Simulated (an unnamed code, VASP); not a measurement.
## One calculation of CO2, two programs

Contents of INCAR:

```
PREC = Accurate
ENCUT = 520
EDIFF = 1E-7
ISMEAR = 0
SIGMA = 0.05
LREAL = False
LASPH = True
NELM = 80
ALGO = Normal
ISIF = 2
LWAVE = False
LCHARG = True
GGA = PS
LELF = True
LVHAR = True
NBANDS = 44
```

Contents of KPOINTS:

```
Automatic mesh
0
Gamma
  4 4 4
```

POSCAR

```
CO2
1.0
    6.4379279986      0.0000000000      0.0000000000
    0.0000000000      5.7999351339      0.0000000000
    0.0000000000      0.0000000000      5.3649399989
C O
4 8
Direct
    0.0000000000      0.0000000000      0.0000000000
    0.5000000000      0.0000000000      0.5000000000
    0.5000000000      0.5000000000      0.0000000000
    0.0000000000      0.5000000000      0.5000000000
    0.1161576883      0.1161576883      0.1161576883
    0.3838423117      0.8838423117      0.6161576883
    0.6161576883      0.3838423117      0.8838423117
    0.8838423117      0.6161576883      0.3838423117
    0.8838423117      0.8838423117      0.8838423117
    0.6161576883      0.1161576883      0.3838423117
    0.3838423117      0.6161576883      0.1161576883
    0.1161576883      0.3838423117      0.6161576883
```

Input for the unnamed code:

```yaml
crystal:
  lattice:
    - [6.4379279986, 0.0, 0.0]
    - [0.0, 5.7999351339, 0.0]
    - [0.0, 0.0, 5.3649399989]
  atoms:
    - { symbol: C, position: [0.0, 0.0, 0.0] }
    - { symbol: C, position: [0.5, 0.0, 0.5] }
    - { symbol: C, position: [0.5, 0.5, 0.0] }
    - { symbol: C, position: [0.0, 0.5, 0.5] }
    - { symbol: O, position: [0.1161576883, 0.1161576883, 0.1161576883] }
    - { symbol: O, position: [0.3838423117, 0.8838423117, 0.6161576883] }
    - { symbol: O, position: [0.6161576883, 0.3838423117, 0.8838423117] }
    - { symbol: O, position: [0.8838423117, 0.6161576883, 0.3838423117] }
    - { symbol: O, position: [0.8838423117, 0.8838423117, 0.8838423117] }
    - { symbol: O, position: [0.6161576883, 0.1161576883, 0.3838423117] }
    - { symbol: O, position: [0.3838423117, 0.6161576883, 0.1161576883] }
    - { symbol: O, position: [0.1161576883, 0.3838423117, 0.6161576883] }
basis:
  ecutwfc: 520.0
kpoints:
  mp_grid: { grid: [4, 4, 4] }
hamiltonian:
  xc: pbesol
scf:
  occupations: { method: gaussian, width: 0.05 }
output:
  forces: true
  stress: true
  eigenvalues: true
  write_density: true
  write_potential: true
  elf: true
  volumetric_format: npy
```

Change from the starting cell: normal strain along x +0.1100, normal strain along z -0.0750.

Alike in both runs: task single point; functional PBEsol; k mesh 4 × 4 × 4; occupations gaussian, width 0.05 eV; no spin polarisation.

|  | VASP | unnamed code |
| --- | --- | --- |
| version | VASP 6.6.1 | unnamed code |
| potentials or method | VASP PAW PBE potentials, release 64 (C, O) | scalar-relativistic, plane waves, PAW |
| plane-wave cutoff (eV) | 520 | 520 |
| valence electrons in the cell | 64 | 64 |

|  | VASP | unnamed code | unnamed code less VASP |
| --- | --- | --- | --- |
| gap on the k mesh at the Fermi level (eV) | 6.39 | 6.41 | +0.022 |
| least direct gap on the mesh (eV) | 6.39 | 6.41 | +0.022 |
| pressure (GPa) | -2.7 | -4.1 | -1.34 |
| traceless stress, the component that is largest in VASP (GPa) | -1.03 | -1.34 | -0.301 |
| rms of the force components (eV/Å) | 0.487 | 0.786 | +0.2987 |

VASP's potentials were made for PBE, not for PBEsol. Atom by atom the forces differ by 0.299 eV/Å (rms over components).

Noted on VASP's run: the standard files for N, O and F lose accuracy on very short bonds.

Time and hardware:

|  | unnamed code | VASP |
| --- | --- | --- |
| wall time | 23 s | not given |
| run on | 2 threads | 1 core |
| processor | Arm Neoverse N1 | Intel Xeon 6975P-C (Granite Rapids) |
| launch command | `dft run input.yaml --threads 2 --pin off --max-ram 4096MiB --backend cpu --events-out ev --progress --plain --runs-dir out` | `mpirun -np 1 vasp_std > vasp.out` |

Each time is that of a single run on a shared host, so it is rough. A time includes anything else that the run computed. The unnamed code was a development build.
